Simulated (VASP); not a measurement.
# Cu: single point with PBE

The system is Cu.

```
CELL_PARAMETERS angstrom
2.53076 0.00000 0.00000
-1.26538 2.19171 0.00000
0.00000 0.00000 8.26182
ATOMIC_POSITIONS crystal
Cu 0.65743 0.33540 0.75223
Cu 0.01416 0.01713 0.50490
Cu 0.30484 0.64807 0.24496
Cu 0.00679 0.01631 0.00473
```

This cell differs from its parent crystal: atoms moved at random.

* Program: VASP 6.6.1
* Task: single point
* Functional: PBE
* Potentials or basis: VASP PAW PBE potentials, release 64 (Cu)
* Cutoff: 520 eV
* k mesh: 12 × 12 × 4
* Occupations: fermi-dirac, width 0.05 eV
* Spin: no spin polarisation
* Dipole correction: no
* Further INCAR settings: ALGO = Fast; EDIFF = 1e-07; NBANDS = 30

The pressure is 7.9 GPa. The largest force is 0.729 eV/Å. The band gap on the k mesh is zero (bands 22 and 23 overlap by 5.20 eV).

Forces in eV/Å, atoms in the order of the input:
```
Cu   0.051  0.044  0.175
Cu  -0.062 -0.069 -0.390
Cu   0.062  0.133  0.714
Cu  -0.051 -0.107 -0.498
```

Stress tensor (GPa, compression positive):
```
 7.49 -0.17  0.20
-0.17  8.16  0.32
 0.20  0.32  7.91
```

Levels at points of the mesh, in eV from the Fermi level:
```tsv
k point	band 20	band 21	band 22	band 23	band 24	band 25
(0.00, 0.00, 0.00)	-1.92	-1.90	-1.64	-1.60	-0.99	3.99
(0.50, 0.00, 0.00)	-1.47	-0.60	0.52	1.05	1.76	4.70
(0.00, 0.50, 0.00)	-1.47	-0.52	0.42	1.01	1.62	4.85
(0.50, 0.50, 0.00)	-1.46	-0.59	0.46	1.07	1.66	4.78
(0.00, 0.00, 0.50)	-2.15	-1.81	-1.78	-1.71	-1.68	7.00
(0.50, 0.00, 0.50)	-1.48	-0.05	0.23	1.37	1.66	5.15
(0.00, 0.50, 0.50)	-1.48	0.01	0.25	1.27	1.51	5.35
(0.50, 0.50, 0.50)	-1.49	0.08	0.14	1.44	1.48	5.27
```

It took 8.1 min on 1 thread of Intel(R) Xeon(R) Platinum 8259CL CPU @ 2.50GHz (Skylake/Cascade Lake), with other jobs on the host, peak memory 0.38 GiB.

Caveat: the cell differs from its parent crystal (atoms moved at random); the cell stands under pressure.
